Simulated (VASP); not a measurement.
# GaP (F-43m) in VASP: notebook

The runs below take GaP through single point, with r2SCAN.

Everything below comes from runs of VASP 6.6.1. Logs are shortened: lines on timing, memory, paths and dates and some standing lists are left out, and cuts for length are marked.

## 1. The cell of the first run

The structure is cubic, space group F-43m (No. 216). Conventional cell: a = 5.301 Å, b = 5.301 Å, c = 5.301 Å, α = 90.00°, β = 90.00°, γ = 90.00°. Within 3.0 Å of Ga (site symmetry -43m) lie 4 P at 2.30 Å. P (site symmetry -43m) has 4 Ga at 2.30 Å within 3.0 Å.

## 2. Single point, r2SCAN (18.62 Å³/atom)

Input file POSCAR:

```
GaP
1.0
    0.0000000000      2.6503045514      2.6503045514
    2.6503045514      0.0000000000      2.6503045514
    2.6503045514      2.6503045514      0.0000000000
Ga P
1 1
Direct
    0.0000000000      0.0000000000      0.0000000000
    0.2500000000      0.2500000000      0.2500000000
```

Input file INCAR.step1:

```
PREC     = Accurate       # precision mode
ENCUT    = 550            # plane-wave cutoff, eV
ISMEAR   = 0              # smearing method
SIGMA    = 0.01           # smearing width, eV
LREAL    = F              # projectors in reciprocal space
LASPH    = T              # aspherical terms in the spheres
NELM     = 120            # most SCF steps
NBANDS   = 16             # bands
GGA      = PE             # functional
ALGO     = Normal         # electronic algorithm
EDIFF    = 1E-5           # SCF threshold, eV
LWAVE    = T              # write WAVECAR
LCHARG   = F              # write CHGCAR
GGA_COMPAT= F
```

Input file INCAR.step2:

```
PREC     = Accurate       # precision mode
ENCUT    = 550            # plane-wave cutoff, eV
EDIFF    = 1E-6           # SCF threshold, eV
ISMEAR   = 0              # smearing method
SIGMA    = 0.01           # smearing width, eV
LREAL    = F              # projectors in reciprocal space
LASPH    = T              # aspherical terms in the spheres
NELM     = 120            # most SCF steps
ALGO     = Normal         # electronic algorithm
ISIF     = 2              # what is computed and relaxed
LWAVE    = F              # write WAVECAR
LCHARG   = F              # write CHGCAR
METAGGA  = R2SCAN         # meta-GGA
LMIXTAU  = T            
NBANDS   = 16             # bands
ISTART   = 1            
GGA_COMPAT= F
```

Input file KPOINTS:

```
Automatic mesh
0
Gamma
  10 10 10
```

Potentials or basis: VASP PAW PBE potentials, release 64 (Ga_d, P).

Command:

```bash
$ cat potpaw_PBE.64/Ga_d/POTCAR potpaw_PBE.64/P/POTCAR > POTCAR
$ cp INCAR.step1 INCAR
$ mpirun -np 1 vasp_std > vasp.out
$ cp INCAR.step2 INCAR
$ mpirun -np 1 vasp_std > vasp.out
```

OUTCAR:

```text
PREC = Accurate
   ENCUT = 550
   EDIFF = 1E-6
   ISMEAR = 0
   LREAL = F
   LASPH = T
   NELM = 120
   ISIF = 2
   METAGGA = R2SCAN
   ISTART = 1

 ion  position               nearest neighbor table
   1  0.000  0.000  0.000-   2 2.30   2 2.30   2 2.30   2 2.30
   2  0.250  0.250  0.250-   1 2.30   1 2.30   1 2.30   1 2.30

  LATTYP: Found a face centered cubic cell.
 ALAT       =     5.3006091028

  Lattice vectors:

 A1 = (   0.0000000000,   2.6503045514,   2.6503045514)
 A2 = (   2.6503045514,   0.0000000000,   2.6503045514)
 A3 = (   2.6503045514,   2.6503045514,   0.0000000000)

Analysis of symmetry for initial positions (statically):
=====================================================================
 Subroutine PRICEL returns:
 Original cell was already a primitive cell.

 Routine SETGRP: Setting up the symmetry group for a
 face centered cubic supercell.

 Subroutine GETGRP returns: Found 24 space group operations
 (whereof 24 operations were pure point group operations)
 out of a pool of 48 trial point group operations.

The static configuration has the point symmetry T_d .

Analysis of symmetry for dynamics (positions and initial velocities):
=====================================================================
 Subroutine PRICEL returns:
 Original cell was already a primitive cell.

 Routine SETGRP: Setting up the symmetry group for a
 face centered cubic supercell.

 Subroutine GETGRP returns: Found 24 space group operations
 (whereof 24 operations were pure point group operations)
 out of a pool of 48 trial point group operations.

The dynamic configuration has the point symmetry T_d .

 Subroutine INISYM returns: Found 24 space group operations
 (whereof 24 operations are pure point group operations),
 and found     1 'primitive' translations

----------------------------------------------------------------------------------------

                                     Primitive cell

  volume of cell :      37.2321

  direct lattice vectors                    reciprocal lattice vectors
     0.000000000  2.650304551  2.650304551    -0.188657564  0.188657564  0.188657564
     2.650304551  0.000000000  2.650304551     0.188657564 -0.188657564  0.188657564
     2.650304551  2.650304551  0.000000000     0.188657564  0.188657564 -0.188657564

  length of vectors
     3.748096641  3.748096641  3.748096641     0.326764486  0.326764486  0.326764486

[... 79 lines left out ...]
   NELM   =    120;   NELMIN=  2; NELMDL=  0     # of ELM steps
   EDIFF  = 0.1E-05   stopping-criterion for ELM
   LREAL  =      F    real-space projection
   EDIFFG = 0.1E-04   stopping-criterion for IOM
   NSW    =      0    number of steps for IOM
   IBRION =     -1    ionic relax: 0-MD 1-quasi-New 2-CG
   NFREE  =      0    steps in history (QN), initial steepest desc. (CG)
   ISIF   =      2    stress and relaxation
   ISYM   =      2    0-nonsym 1-usesym 2-fastsym
   POTIM  = 0.5000    time-step for ionic-motion
   TEBEG  =    0.0;   TEEND  =   0.0 temperature during run
   PSTRESS=    0.0 pullay stress
   NELECT =      18.0000    total number of electrons
   NUPDOWN=      -1.0000    fix difference up-down
   EMIN   =  10.00;   EMAX   =-10.00  energy-range for DOS
   EFERMI =   0.00;   METHOD = LEGACY
   ISMEAR =     0;   SIGMA  =   0.01  broadening in eV -4-tet -1-fermi 0-gaus
   EFERMI_NEDOS =   21; number of points for ismear=-14 and -15
   IALGO  =     38    algorithm
   IMIX   =      4    mixing-type and parameters
     AMIX     =   0.40;   BMIX     =  1.00
     AMIX_MAG =   1.60;   BMIX_MAG =  1.00
  volume/ion in A,a.u.               =      18.62       125.63
  Fermi-wavevector in a.u.,A,eV,Ry     =   1.284872  2.428056 22.461807  1.650896
  Thomas-Fermi vector in A             =   2.417040
   LORBIT       =      0    0 simple, 1 ext, 2 COOP (PROOUT), +10 PAW based schemes
   METAGGA = R2SCAN    functional components
   LHFCALC =     F    Hartree Fock is set to
   AEXX    =    0.0000 exact exchange contribution
   IVDW    =     0    specifies the selected vdW correction
   LEPSILON=     F    determine dielectric tensor
   LRPA    =     F    only Hartree local field effects (RPA)
 non-spin polarized calculation
 Gauss-broadening in eV      SIGMA  =   0.01
  energy-cutoff  :      550.00
  volume of cell :       37.23
 maximum number of plane-waves:      1106
 NGX is ok and might be reduce to    30

 number of electron      18.0000011 magnetization

 Free energy of the ion-electron system (eV)
  ---------------------------------------------------
  ext. energy  EPLUGINS =         0.00000000
  ---------------------------------------------------
  free energy    TOTEN  =       -21.38148738 eV

  energy without entropy =      -21.38148738  energy(sigma->0) =      -21.38148738

 E-fermi :   5.5029     XC(G=0): -10.9648

 val. band max:        5.3633435926   @ k =   0.0000   0.0000   0.0000
 cond. band min:       7.0746181328   @ k =   0.4000   0.4000   0.0000
 fundamental gap:      1.7112745402
 Fermi energy:         5.5029180757

 k-point     1 :       0.0000    0.0000    0.0000
  band No.  band energies     occupation
      1      -9.7944      2.00000
      2      -9.7944      2.00000
      3      -9.7944      2.00000
      4      -9.6507      2.00000
      5      -9.6507      2.00000
      6      -8.3440      2.00000
[... 433 lines left out ...]
      3      -9.7241      2.00000
      4      -9.6876      2.00000
      5      -9.6275      2.00000
      6      -6.0280      2.00000
[... 8 lines left out ...]
     15      17.9751      0.00000
     16      20.5902      0.00000

 [... further k-points ...]

------------------------ aborting loop because EDIFF is reached ----------------------------------------

  FORCE on cell =-STRESS in cart. coord.  units (eV):
  Direction    XX          YY          ZZ          XY          YZ          ZX
  --------------------------------------------------------------------------------------
  -------------------------------------------------------------------------------------
  Total        2.0586952      2.0586952      2.0586952     -0.0000000      0.0000000     -0.0000000
  in kB       88.5901184     88.5901184     88.5901184     -0.0000000      0.0000000     -0.0000000
  external PRESSURE =      88.5901184 kB  Pullay stress =       0.0000000 kB

 VOLUME and BASIS-vectors are now :
 -----------------------------------------------------------------------------
  energy-cutoff  :      550.00
  volume of cell :       37.23
      direct lattice vectors                 reciprocal lattice vectors
     0.000000000  2.650304551  2.650304551    -0.188657564  0.188657564  0.188657564
     2.650304551  0.000000000  2.650304551     0.188657564 -0.188657564  0.188657564
     2.650304551  2.650304551  0.000000000     0.188657564  0.188657564 -0.188657564

 POSITION                                       TOTAL-FORCE (eV/Angst)
 -----------------------------------------------------------------------------------
      0.00000      0.00000      0.00000        -0.000000      0.000000     -0.000000
      1.32515      1.32515      1.32515         0.000000     -0.000000      0.000000
 -----------------------------------------------------------------------------------
    total drift:                               -0.000002     -0.000002     -0.000002

  FREE ENERGIE OF THE ION-ELECTRON SYSTEM (eV)
  ---------------------------------------------------
  free  energy   TOTEN  =       -21.3814873798 eV

  energy  without entropy=      -21.3814873798  energy(sigma->0) =      -21.38148738
```

Run time: 2 min. Hardware: 1 thread of Intel Xeon (Emerald Rapids), shared host; peak memory 0.19 GiB.

Results:

```yaml
Free_energy: -21.3815 eV
Pressure: 8.9 GPa
Band_gap_on_the_k_mesh: 1.71 eV (least direct gap 3.09 eV)
```

Caveat: the cell stands under pressure; the PAW data sets were made with another functional, which shifts forces and pressure a little. A k mesh can miss the band edges.

## 3. Single point, r2SCAN (16.19 Å³/atom)

This run uses another cell than the first one, of 16.19 Å³/atom.

Input file POSCAR:

```
GaP
1.0
    0.0000000000      2.5296659143      2.5296659143
    2.5296659143      0.0000000000      2.5296659143
    2.5296659143      2.5296659143      0.0000000000
Ga P
1 1
Direct
    0.0000000000      0.0000000000      0.0000000000
    0.2500000000      0.2500000000      0.2500000000
```

Input file INCAR.step1:

```
SYSTEM = GaP
PREC = Accurate
ENCUT = 550
ISMEAR = 0
SIGMA = 0.01
LREAL = .FALSE.
LASPH = .TRUE.
NELM = 120
NBANDS = 16
GGA = PE
ALGO = Normal
EDIFF = 1E-5
LWAVE = .TRUE.
LCHARG = .FALSE.
GGA_COMPAT = .FALSE.
```

Input file INCAR.step2:

```
SYSTEM = GaP
PREC = Accurate
ENCUT = 550
EDIFF = 1E-6
ISMEAR = 0
SIGMA = 0.01
LREAL = .FALSE.
LASPH = .TRUE.
NELM = 120
ALGO = Normal
ISIF = 2
LWAVE = .FALSE.
LCHARG = .FALSE.
METAGGA = R2SCAN
LMIXTAU = .TRUE.
NBANDS = 16
ISTART = 1
GGA_COMPAT = .FALSE.
```

Input file KPOINTS:

```
regular mesh
0
G
  10 10 10
  0 0 0
```

Potentials or basis: VASP PAW PBE potentials, release 64 (Ga_d, P).

Command:

```bash
$ cat potpaw_PBE.64/Ga_d/POTCAR potpaw_PBE.64/P/POTCAR > POTCAR
$ cp INCAR.step1 INCAR
$ mpirun -np 1 vasp_std > vasp.out
$ cp INCAR.step2 INCAR
$ mpirun -np 1 vasp_std > vasp.out
```

Run time: 2.3 min. Hardware: 1 thread of Intel Xeon (Emerald Rapids), shared host; peak memory 0.18 GiB.

The run converged. Its results:

* Free energy: -20.8037 eV
* Pressure: 31.7 GPa
* Band gap on the k mesh: 1.35 eV (least direct gap 4.01 eV)

Levels at points of the mesh, in eV from the valence-band top:
| k point | band 7 | band 8 | band 9 | band 10 | band 11 | band 12 |
| --- | --- | --- | --- | --- | --- | --- |
| (0.00, 0.00, 0.00) | 0.00 | 0.00 | 0.00 | 4.01 | 4.01 | 4.01 |
| (0.50, 0.00, 0.00) | -8.41 | -1.56 | -1.56 | 2.75 | 4.86 | 4.86 |
| (0.50, 0.50, 0.00) | -8.23 | -3.73 | -3.73 | 1.35 | 1.73 | 13.01 |

Caveat: the cell stands under pressure; the PAW data sets were made with another functional, which shifts forces and pressure a little. A k mesh can miss the band edges.
